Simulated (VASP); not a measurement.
Set up this calculation in VASP 6.6.1, as the native input.

```yaml
Task: electric field gradients
Functional: PBE
Potentials_or_basis: VASP PAW PBE potentials, release 64 (Mo_sv, Sb)
Cutoff: 400 eV
k_mesh: 10 × 10 × 10
Occupations: fermi-dirac, width 0.03 eV
Spin: no spin polarisation
Dipole_correction: no
Further_INCAR_settings: ALGO = Normal; EDIFF = 1e-08; NBANDS = 16
```

The structure of SbMo (rocksalt type) lies in POSCAR:

```
SbMo
1.0
    0.0000000000      2.7602407532      2.7602407532
    2.7602407532      0.0000000000      2.7602407532
    2.7602407532      2.7602407532      0.0000000000
Mo Sb
1 1
Direct
    0.0000000000      0.0000000000      0.0000000000
    0.5000000000      0.5000000000      0.5000000000
```

The input as run:

INCAR

```
SYSTEM = SbMo
ALGO     = Normal         ! electronic algorithm
EDIFF    = 1E-8           ! SCF threshold, eV
ENCUT    = 400            ! plane-wave cutoff, eV
GGA      = PE             ! functional
GGA_COMPAT= .False.      
ISIF     = 2              ! what is computed and relaxed
ISMEAR   = -1             ! smearing method
LASPH    = .True.         ! aspherical terms in the spheres
LCHARG   = .False.        ! write CHGCAR
LEFG     = .True.       
LREAL    = .False.        ! projectors in reciprocal space
LWAVE    = .False.        ! write WAVECAR
NBANDS   = 16             ! bands
NELM     = 120            ! most SCF steps
PREC     = Accurate       ! precision mode
SIGMA    = 0.03           ! smearing width, eV
```

KPOINTS

```
k-points
0
Gamma
  10 10 10
  0 0 0
```

Potentials or basis: VASP PAW PBE potentials, release 64 (Mo_sv, Sb).

Launch:

```sh
$ cat potpaw_PBE.64/Mo_sv/POTCAR potpaw_PBE.64/Sb/POTCAR > POTCAR
$ mpirun -np 1 vasp_std > vasp.out
```

Results of the run:

```json
{"Pressure": "-0.4 GPa", "Band gap on the k mesh": "zero (an odd number of electrons rules out a gap without spin polarisation)", "Largest electric field gradient by atom": "under 0.05 V/Å² on every atom"}
```

Caveat: spin-orbit coupling is left out, which moves the levels of the heavy elements; an odd number of electrons without spin polarisation forces a metal; a magnetic or distorted state may lie lower.

Wall time 35 s on 1 thread of Intel(R) Xeon(R) Processor (Emerald Rapids), on a shared host, peak memory 0.17 GiB.
